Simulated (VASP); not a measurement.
A run of VASP 6.6.1 is set up as follows.

INCAR

```
SYSTEM = SnO2
ALGO     = Normal         ! electronic algorithm
EDIFF    = 1E-6           ! SCF threshold, eV
ENCUT    = 600            ! plane-wave cutoff, eV
GGA_COMPAT= .FALSE.      
ISIF     = 2              ! what is computed and relaxed
ISMEAR   = 0              ! smearing method
LASPH    = .TRUE.         ! aspherical terms in the spheres
LCHARG   = .TRUE.         ! write CHGCAR
LELF     = .TRUE.         ! ELF
LREAL    = .FALSE.        ! projectors in reciprocal space
LVHAR    = .TRUE.       
LWAVE    = .FALSE.        ! write WAVECAR
NBANDS   = 35             ! bands
NELM     = 120            ! most SCF steps
PREC     = Accurate       ! precision mode
SIGMA    = 0.02           ! smearing width, eV
```

The input KPOINTS:

```
k-points
0
G
  6 6 8
  0 0 0
```

Contents of POSCAR:

```
SnO2
1.0
    4.7205123592      0.0000000000      0.0000000000
    0.0000000000      4.7205123592      0.0000000000
    0.0000000000      0.0000000000      3.1886206854
Sn O
2 4
Direct
    0.0000000000      0.0000000000      0.0000000000
    0.5000000000      0.5000000000      0.5000000000
    0.3060892154      0.3060892154      0.0000000000
    0.1939107846      0.8060892154      0.5000000000
    0.6939107846      0.6939107846      0.0000000000
    0.8060892154      0.1939107846      0.5000000000
```

Potentials or basis: VASP PAW LDA potentials, release 64 (Sn_d, O).

Launch:

```bash
$ cat potpaw_LDA.64/Sn_d/POTCAR potpaw_LDA.64/O/POTCAR > POTCAR
$ mpirun -np 1 vasp_std > vasp.out
```

(1) What does it give for the band gap on the k mesh?

(2) Estimate the pressure.

(3) Estimate the largest force.

Results:

(1) 1.21 eV.

(2) 1.2 GPa.

(3) 0.029 eV/Å.

Caveat: spin-orbit coupling is left out, which moves the levels of the heavy elements.

Timing: the LDA single point behind this (6 atoms in its input) took 2.2 min of wall time on one MPI rank of Intel Xeon 8481C. The host was shared with other jobs, which can slow a run.
